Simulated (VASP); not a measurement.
# Li7NbO6 (R3) in VASP: a series of runs

Li7NbO6 is run at these levels: r2SCAN; tasks: single point.

Everything below comes from runs of VASP 6.6.1. Logs are shortened: lines on timing, memory, paths and dates and some standing lists are left out, and cuts for length are marked.

## (1) The cell of the first run

Symmetry: R3, No. 146, trigonal system. Conventional cell: a = 5.396 Å, b = 5.396 Å, c = 14.314 Å, α = 90.00°, β = 90.00°, γ = 120.00°. Li (site symmetry 1) has 4 O at 1.81 to 1.96 Å and 2 Li at 2.27 to 2.33 Å within 2.4 Å. Within 2.5 Å of Li (site symmetry 1) lie 4 O at 1.87 to 1.95 Å and 4 Li at 2.27 to 2.44 Å. Li (site symmetry 3) has 6 O at 2.05 to 2.28 Å and 6 Li at 2.43 to 2.49 Å within 2.7 Å. Nb (site symmetry 3) has 6 O at 1.97 to 2.01 Å within 2.6 Å. Within 2.5 Å of O (site symmetry 1) lie 5 Li at 1.87 to 2.05 Å and 1 Nb at 2.01 Å. O (site symmetry 1) has 5 Li at 1.81 to 2.28 Å and 1 Nb at 1.97 Å within 2.4 Å.

## (2) Single point, r2SCAN (volume scaled by 0.94, then relaxed in part)

Contents of POSCAR:

```
Li7NbO6
1.0
    2.6979499456      1.5576621275      4.7713531660
   -2.6979499456      1.5576621275      4.7713531660
    0.0000000000     -3.1153242547      4.7713531661
Li Nb O
7 1 6
Direct
    0.4935847539      0.7275565374      0.1252111295
    0.2324899265      0.9291386707      0.4892319926
    0.9291386707      0.4892319926      0.2324899265
    0.6564468916      0.6564468916      0.6564468916
    0.1252111295      0.4935847539      0.7275565374
    0.7275565374      0.1252111295      0.4935847539
    0.4892319926      0.2324899265      0.9291386707
   -0.0000359072     -0.0000359072     -0.0000359072
    0.6343218014      0.8837593642      0.2348548931
    0.0697350000      0.7927920848      0.3818308616
    0.7927920848      0.3818308616      0.0697350000
    0.2348548931      0.6343218014      0.8837593642
    0.8837593642      0.2348548931      0.6343218014
    0.3818308616      0.0697350000      0.7927920848
```

Contents of INCAR.step1:

```
SYSTEM = Li7NbO6
PREC = Accurate ; ENCUT = 520
ISMEAR = 0 ; SIGMA = 0.02
LREAL = .FALSE. ; LASPH = .TRUE.
NELM = 80 ; NBANDS = 48
GGA = PE ; ALGO = Normal
EDIFF = 1E-4 ; LWAVE = .TRUE.
LCHARG = .FALSE.
```

Contents of INCAR.step2:

```
SYSTEM = Li7NbO6
PREC = Accurate ; ENCUT = 520
EDIFF = 1E-7 ; ISMEAR = 0
SIGMA = 0.02 ; LREAL = .FALSE.
LASPH = .TRUE. ; NELM = 80
ALGO = Normal ; ISIF = 2
LWAVE = .FALSE. ; LCHARG = .FALSE.
METAGGA = R2SCAN ; LMIXTAU = .TRUE.
NBANDS = 48 ; ISTART = 1
```

Contents of KPOINTS:

```
regular mesh
0
G
  6 6 6
  0 0 0
```

Potentials or basis: VASP PAW PBE potentials, release 64 (Li_sv, Nb_sv, O).

The run is started by

```bash
$ cat potpaw_PBE.64/Li_sv/POTCAR potpaw_PBE.64/Nb_sv/POTCAR potpaw_PBE.64/O/POTCAR > POTCAR
$ cp INCAR.step1 INCAR
$ mpirun -np 1 vasp_std > vasp.out
$ cp INCAR.step2 INCAR
$ mpirun -np 1 vasp_std > vasp.out
```

OUTCAR:

```text
SYSTEM = Li7NbO6
   PREC = Accurate
   ENCUT = 520
   EDIFF = 1E-7
   ISMEAR = 0
   LREAL = .FALSE.
   LASPH = .TRUE.
   NELM = 80
   ISIF = 2
   METAGGA = R2SCAN
   ISTART = 1

 ion  position               nearest neighbor table
   1  0.494  0.728  0.125-  11 1.81  14 1.92   9 1.94  10 1.96   2 2.27   3 2.33   7 2.44   4 2.49
                             8 2.65
   2  0.232  0.929  0.489-   9 1.87  13 1.90  12 1.93  10 1.95   1 2.27   5 2.33   4 2.43   6 2.44
                             8 2.62
   3  0.929  0.489  0.232-  13 1.87  12 1.90   9 1.93  11 1.95   6 2.27   1 2.33   4 2.43   5 2.44
                             8 2.62
   4  0.656  0.656  0.656-  13 2.05  12 2.05   9 2.05  14 2.28  11 2.28  10 2.28   2 2.43   3 2.43
                             7 2.43   5 2.49   6 2.49   1 2.49
   5  0.125  0.494  0.728-  10 1.81  11 1.92  12 1.94  14 1.96   7 2.27   2 2.33   3 2.44   4 2.49
                             8 2.65
   6  0.728  0.125  0.494-  14 1.81  10 1.92  13 1.94  11 1.96   3 2.27   7 2.33   2 2.44   4 2.49
                             8 2.65
   7  0.489  0.232  0.929-  12 1.87   9 1.90  13 1.93  14 1.95   5 2.27   6 2.33   4 2.43   1 2.44
                             8 2.62
   8  1.000  1.000  1.000-  11 1.97  14 1.97  10 1.97  12 2.01  13 2.01   9 2.01   7 2.62   3 2.62
                             2 2.62   1 2.65   6 2.65   5 2.65
   9  0.634  0.884  0.235-   2 1.87   7 1.90   3 1.93   1 1.94   8 2.01   4 2.05
  10  0.070  0.793  0.382-   5 1.81   6 1.92   2 1.95   1 1.96   8 1.97   4 2.28
  11  0.793  0.382  0.070-   1 1.81   5 1.92   3 1.95   6 1.96   8 1.97   4 2.28
  12  0.235  0.634  0.884-   7 1.87   3 1.90   2 1.93   5 1.94   8 2.01   4 2.05
  13  0.884  0.235  0.634-   3 1.87   2 1.90   7 1.93   6 1.94   8 2.01   4 2.05
  14  0.382  0.070  0.793-   6 1.81   1 1.92   7 1.95   5 1.96   8 1.97   4 2.28

  LATTYP: Found a trigonal (rhomboedric) cell.
 ALAT       =     5.6983380250
 COS(alpha) =     0.5516663299

  Lattice vectors:

 A1 = (   2.6979499456,   1.5576621275,   4.7713531660)
 A2 = (  -2.6979499456,   1.5576621275,   4.7713531660)
 A3 = (   0.0000000000,  -3.1153242547,   4.7713531661)

Analysis of symmetry for initial positions (statically):
=====================================================================
 Subroutine PRICEL returns:
 Original cell was already a primitive cell.

 Routine SETGRP: Setting up the symmetry group for a
 trigonal (rhombohedral) supercell.

 Subroutine GETGRP returns: Found  3 space group operations
 (whereof  3 operations were pure point group operations)
 out of a pool of 12 trial point group operations.

The static configuration has the point symmetry C_3 .

Analysis of symmetry for dynamics (positions and initial velocities):
=====================================================================
 Subroutine PRICEL returns:
 Original cell was already a primitive cell.

 Routine SETGRP: Setting up the symmetry group for a
 trigonal (rhombohedral) supercell.

 Subroutine GETGRP returns: Found  3 space group operations
 (whereof  3 operations were pure point group operations)
 out of a pool of 12 trial point group operations.

The dynamic configuration has the point symmetry C_3 .

 Subroutine INISYM returns: Found  3 space group operations
 (whereof  3 operations are pure point group operations),
 and found     1 'primitive' translations

----------------------------------------------------------------------------------------

                                     Primitive cell

  volume of cell :     120.3095

  direct lattice vectors                    reciprocal lattice vectors
     2.697949946  1.557662127  4.771353166     0.185325899  0.106997958  0.069861383
    -2.697949946  1.557662127  4.771353166    -0.185325899  0.106997958  0.069861383
     0.000000000 -3.115324255  4.771353166     0.000000000 -0.213995916  0.069861384

  length of vectors
     5.698338025  5.698338025  5.698338025     0.225110784  0.225110784  0.225110784

  position of ions in fractional coordinates (direct lattice)
     0.493584754  0.727556537  0.125211130
     0.232489927  0.929138671  0.489231993
     0.929138671  0.489231993  0.232489927
     0.656446892  0.656446892  0.656446892
     0.125211130  0.493584754  0.727556537
     0.727556537  0.125211130  0.493584754
     0.489231993  0.232489927  0.929138671
     0.999964093  0.999964093  0.999964093
     0.634321801  0.883759364  0.234854893
     0.069735000  0.792792085  0.381830862
     0.792792085  0.381830862  0.069735000
     0.234854893  0.634321801  0.883759364
     0.883759364  0.234854893  0.634321801
     0.381830862  0.069735000  0.792792085

[... 38 lines left out ...]
 Subroutine IBZKPT returns following result:
 ===========================================

 Found     40 irreducible k-points:

 Following reciprocal coordinates:
            Coordinates               Weight
  0.000000  0.000000  0.000000      1.000000
  0.166667  0.000000  0.000000      6.000000
  0.333333  0.000000  0.000000      6.000000
  0.500000 -0.000000  0.000000      3.000000
  0.166667  0.166667  0.000000      6.000000
  0.333333  0.166667  0.000000      6.000000
[... 16 lines left out ...]
  0.333333  0.333333  0.166667      6.000000
  0.500000  0.333333  0.166667      6.000000
 [... further k-points ...]
   k-points           NKPTS =     40   k-points in BZ     NKDIM =     40   number of bands    NBANDS=     48
   number of dos      NEDOS =    301   number of ions     NIONS =     14
   total plane-waves  NPLWV =  74088
   dimension x,y,z NGX =    42 NGY =   42 NGZ =   42
   dimension x,y,z NGXF=    84 NGYF=   84 NGZF=   84
   ions per type =               7   1   6
   NGX,Y,Z   is equivalent  to a cutoff of  12.25, 12.25, 12.25 a.u.
   NGXF,Y,Z  is equivalent  to a cutoff of  24.51, 24.51, 24.51 a.u.
 SYSTEM =  Li7NbO6
   PREC   = accura    normal or accurate (medium, high low for compatibility)
   ISTART =      1    job   : 0-new  1-cont  2-samecut
   ICHARG =      0    charge: 1-file 2-atom 10-const
   ISPIN  =      1    spin polarized calculation?
   LNONCOLLINEAR =      F non collinear calculations
   LSORBIT =      F    spin-orbit coupling
   LASPH  =      T    aspherical Exc in radial PAW
   ENCUT  =  520.0 eV  38.22 Ry    6.18 a.u.  10.60 10.60 10.60*2*pi/ulx,y,z
   NELM   =     80;   NELMIN=  2; NELMDL=  0     # of ELM steps
   EDIFF  = 0.1E-06   stopping-criterion for ELM
   LREAL  =      F    real-space projection
   EDIFFG = 0.1E-05   stopping-criterion for IOM
   NSW    =      0    number of steps for IOM
   IBRION =     -1    ionic relax: 0-MD 1-quasi-New 2-CG
   NFREE  =      0    steps in history (QN), initial steepest desc. (CG)
   ISIF   =      2    stress and relaxation
   ISYM   =      2    0-nonsym 1-usesym 2-fastsym
   POTIM  = 0.5000    time-step for ionic-motion
   TEBEG  =    0.0;   TEEND  =   0.0 temperature during run
   PSTRESS=    0.0 pullay stress
   NELECT =      70.0000    total number of electrons
   NUPDOWN=      -1.0000    fix difference up-down
   EMIN   =  10.00;   EMAX   =-10.00  energy-range for DOS
   EFERMI =   0.00;   METHOD = LEGACY
   ISMEAR =     0;   SIGMA  =   0.02  broadening in eV -4-tet -1-fermi 0-gaus
   EFERMI_NEDOS =   21; number of points for ismear=-14 and -15
   IALGO  =     38    algorithm
   IMIX   =      4    mixing-type and parameters
     AMIX     =   0.40;   BMIX     =  1.00
     AMIX_MAG =   1.60;   BMIX_MAG =  1.00
  volume/ion in A,a.u.               =       8.59        57.99
  Fermi-wavevector in a.u.,A,eV,Ry     =   1.366703  2.582694 25.414016  1.867877
  Thomas-Fermi vector in A             =   2.492820
   LORBIT       =      0    0 simple, 1 ext, 2 COOP (PROOUT), +10 PAW based schemes
   METAGGA = R2SCAN    functional components
   LHFCALC =     F    Hartree Fock is set to
   AEXX    =    0.0000 exact exchange contribution
   IVDW    =     0    specifies the selected vdW correction
   LEPSILON=     F    determine dielectric tensor
   LRPA    =     F    only Hartree local field effects (RPA)
 non-spin polarized calculation
 Gauss-broadening in eV      SIGMA  =   0.02
  energy-cutoff  :      520.00
  volume of cell :      120.31
 maximum number of plane-waves:      3252
   NGX = 21   NGY = 21   NGZ = 21

 number of electron      69.9999999 magnetization

 Free energy of the ion-electron system (eV)
  ---------------------------------------------------
  ext. energy  EPLUGINS =         0.00000000
  ---------------------------------------------------
  free energy    TOTEN  =      -110.30686009 eV

  energy without entropy =     -110.30686009  energy(sigma->0) =     -110.30686009

 E-fermi :   2.6165     XC(G=0): -10.9950

 val. band max:        2.3493532609   @ k =   0.0000   0.0000   0.0000
 cond. band min:       6.7097155114   @ k =   0.5000  -0.0000   0.0000
 fundamental gap:      4.3603622505
 Fermi energy:         2.6164703579

 k-point     1 :       0.0000    0.0000    0.0000
  band No.  band energies     occupation
      1     -53.5469      2.00000
      2     -41.9902      2.00000
      3     -41.6885      2.00000
      4     -41.6280      2.00000
      5     -41.6280      2.00000
      6     -41.4707      2.00000
[... 1189 lines left out ...]
     46      14.2587      0.00000
     47      15.0531      0.00000

 [... further k-points ...]

 [bands above 47 left out]

------------------------ aborting loop because EDIFF is reached ----------------------------------------

  FORCE on cell =-STRESS in cart. coord.  units (eV):
  Direction    XX          YY          ZZ          XY          YZ          ZX
  --------------------------------------------------------------------------------------
  -------------------------------------------------------------------------------------
  Total        5.6374777      5.6374777      5.4803005      0.0000051     -0.0000000      0.0000000
  in kB       75.0750200     75.0750200     72.9818703      0.0000682     -0.0000000      0.0000000
  external PRESSURE =      74.3773035 kB  Pullay stress =       0.0000000 kB

 VOLUME and BASIS-vectors are now :
 -----------------------------------------------------------------------------
  energy-cutoff  :      520.00
  volume of cell :      120.31
      direct lattice vectors                 reciprocal lattice vectors
     2.697949946  1.557662127  4.771353166     0.185325899  0.106997958  0.069861383
    -2.697949946  1.557662127  4.771353166    -0.185325899  0.106997958  0.069861383
     0.000000000 -3.115324255  4.771353166     0.000000000 -0.213995916  0.069861384

 POSITION                                       TOTAL-FORCE (eV/Angst)
 -----------------------------------------------------------------------------------
     -0.63124      1.51205      6.42392        -0.075650      0.011092     -0.043692
     -1.87952      0.28531      7.87684        -0.020986      0.020878      0.013998
      1.18685      1.48506      7.87684         0.028574      0.007736      0.013998
      0.00000      0.00000      9.39642         0.000000      0.000000      0.047191
     -0.99385     -1.30270      6.42392         0.028219     -0.071060     -0.043692
      1.62510     -0.20935      6.42392         0.047430      0.059969     -0.043692
      0.69268     -1.77037      7.87684        -0.007587     -0.028613      0.013998
      0.00000      0.00000     14.31355         0.000000      0.000000      0.010963
     -0.67297      1.63301      8.36388         0.012360     -0.006791      0.026351
     -1.95077      0.15400      5.93727        -0.005572      0.011157     -0.016041
      1.10875      1.61242      5.93727         0.012448     -0.000753     -0.016041
     -1.07774     -1.39931      8.36388        -0.000299      0.014100      0.026351
      1.75071     -0.23370      8.36388        -0.012061     -0.007308      0.026351
      0.84202     -1.76642      5.93727        -0.006876     -0.010404     -0.016041
 -----------------------------------------------------------------------------------
    total drift:                               -0.000000     -0.000002     -0.127467

  FREE ENERGIE OF THE ION-ELECTRON SYSTEM (eV)
  ---------------------------------------------------
  free  energy   TOTEN  =      -110.3068600929 eV

  energy  without entropy=     -110.3068600929  energy(sigma->0) =     -110.30686009
```

Wall time 13 min (1 thread of Intel Xeon 6975P-C (Granite Rapids), shared host); peak memory 0.38 GiB.

What came out:

```yaml
Free_energy: -110.3069 eV
Largest_force: 0.088 eV/Å
Band_gap_on_the_k_mesh: 4.36 eV, indirect (least direct gap 4.64 eV)
```

Forces on the atoms (eV/Å):
```
Li  -0.076  0.011 -0.044
Li  -0.021  0.021  0.014
Li   0.029  0.008  0.014
Li   0.000  0.000  0.047
Li   0.028 -0.071 -0.044
Li   0.047  0.060 -0.044
Li  -0.008 -0.029  0.014
Nb   0.000  0.000  0.011
O    0.012 -0.007  0.026
O   -0.006  0.011 -0.016
O    0.012 -0.001 -0.016
O    0.000  0.014  0.026
O   -0.012 -0.007  0.026
O   -0.007 -0.010 -0.016
```

Levels at points of the mesh, in eV from the valence-band top:
```tsv
k point	band 32	band 33	band 34	band 35	band 36	band 37	band 38	band 39
(0.00, 0.00, 0.00)	-0.47	-0.27	-0.27	0.00	4.64	4.73	4.73	7.15
(0.50, 0.00, 0.00)	-0.53	-0.44	-0.37	-0.31	4.36	4.67	4.89	7.81
(0.50, 0.50, 0.00)	-0.57	-0.48	-0.34	-0.29	4.43	4.56	5.01	7.83
(0.50, 0.50, 0.50)	-0.46	-0.46	-0.28	-0.28	4.86	4.86	4.89	8.53
```

Caveat: the cutoff is under 1.25 times the usual one of these potentials, so pressure, stress and relaxed cells hold a basis-set (Pulay) error; the PAW data sets were made with another functional, which shifts forces and pressure a little.

## (3) Single point, r2SCAN (volume scaled by 0.97, then relaxed in part)

Contents of POSCAR:

```
Li7NbO6
1.0
    2.7281110302      1.5750756378      4.8153641719
   -2.7281110302      1.5750756378      4.8153641719
    0.0000000000     -3.1501512753      4.8153641720
Li Nb O
7 1 6
Direct
    0.4953905818      0.7269755370      0.1232768093
    0.2328378229      0.9296718930      0.4893299389
    0.9296718930      0.4893299389      0.2328378229
    0.6548403300      0.6548403300      0.6548403300
    0.1232768093      0.4953905818      0.7269755370
    0.7269755370      0.1232768093      0.4953905818
    0.4893299389      0.2328378229      0.9296718930
    0.0003791974      0.0003791974      0.0003791974
    0.6370925174      0.8835834901      0.2333236368
    0.0703535707      0.7947186969      0.3791439779
    0.7947186969      0.3791439779      0.0703535707
    0.2333236368      0.6370925174      0.8835834901
    0.8835834901      0.2333236368      0.6370925174
    0.3791439779      0.0703535707      0.7947186969
```

Contents of INCAR.step1:

```
SYSTEM = Li7NbO6
ALGO = Normal
EDIFF = 1E-4
ENCUT = 520
GGA = PE
ISMEAR = 0
LASPH = .True.
LCHARG = .False.
LREAL = .False.
LWAVE = .True.
NBANDS = 48
NELM = 100
PREC = Accurate
SIGMA = 0.02
```

Contents of INCAR.step2:

```
SYSTEM = Li7NbO6
ALGO = Normal
EDIFF = 1E-7
ENCUT = 520
ISIF = 2
ISMEAR = 0
ISTART = 1
LASPH = .True.
LCHARG = .False.
LMIXTAU = .True.
LREAL = .False.
LWAVE = .False.
METAGGA = R2SCAN
NBANDS = 48
NELM = 100
PREC = Accurate
SIGMA = 0.02
```

Contents of KPOINTS:

```
k-points
0
Gamma
  6 6 6
  0 0 0
```

Potentials or basis: VASP PAW PBE potentials, release 64 (Li_sv, Nb_sv, O).

The run is started by

```bash
$ cat potpaw_PBE.64/Li_sv/POTCAR potpaw_PBE.64/Nb_sv/POTCAR potpaw_PBE.64/O/POTCAR > POTCAR
$ cp INCAR.step1 INCAR
$ mpirun -np 1 vasp_std > vasp.out
$ cp INCAR.step2 INCAR
$ mpirun -np 1 vasp_std > vasp.out
```

It took 14 min on 1 thread of Intel Xeon 6975P-C (Granite Rapids), shared host; peak memory 0.48 GiB.

It converged, with:

* Free energy: -110.4508 eV
* Largest force: 0.032 eV/Å
* Band gap on the k mesh: 4.31 eV, indirect (least direct gap 4.57 eV)

Forces in eV/Å, atoms in the order of the input:
```
Li  -0.013 -0.006  0.028
Li  -0.015 -0.005 -0.003
Li   0.003  0.015 -0.003
Li   0.000  0.000  0.015
Li   0.011 -0.008  0.028
Li   0.001  0.014  0.028
Li   0.012 -0.010 -0.003
Nb   0.000  0.000 -0.015
O   -0.001 -0.017 -0.008
O    0.001  0.005 -0.018
O    0.004 -0.003 -0.018
O    0.015  0.007 -0.008
O   -0.014  0.010 -0.008
O   -0.005 -0.002 -0.018
```

Levels at points of the mesh, in eV from the valence-band top:
| k point | band 33 | band 34 | band 35 | band 36 | band 37 | band 38 |
| --- | --- | --- | --- | --- | --- | --- |
| (0.00, 0.00, 0.00) | -0.26 | -0.26 | 0.00 | 4.58 | 4.67 | 4.67 |
| (0.50, 0.00, 0.00) | -0.40 | -0.33 | -0.29 | 4.31 | 4.61 | 4.83 |
| (0.50, 0.50, 0.00) | -0.45 | -0.31 | -0.27 | 4.38 | 4.51 | 4.95 |
| (0.50, 0.50, 0.50) | -0.44 | -0.25 | -0.25 | 4.79 | 4.79 | 4.82 |

Caveat: the cutoff is under 1.25 times the usual one of these potentials, so pressure, stress and relaxed cells hold a basis-set (Pulay) error; the PAW data sets were made with another functional, which shifts forces and pressure a little. A k mesh can miss the band edges.
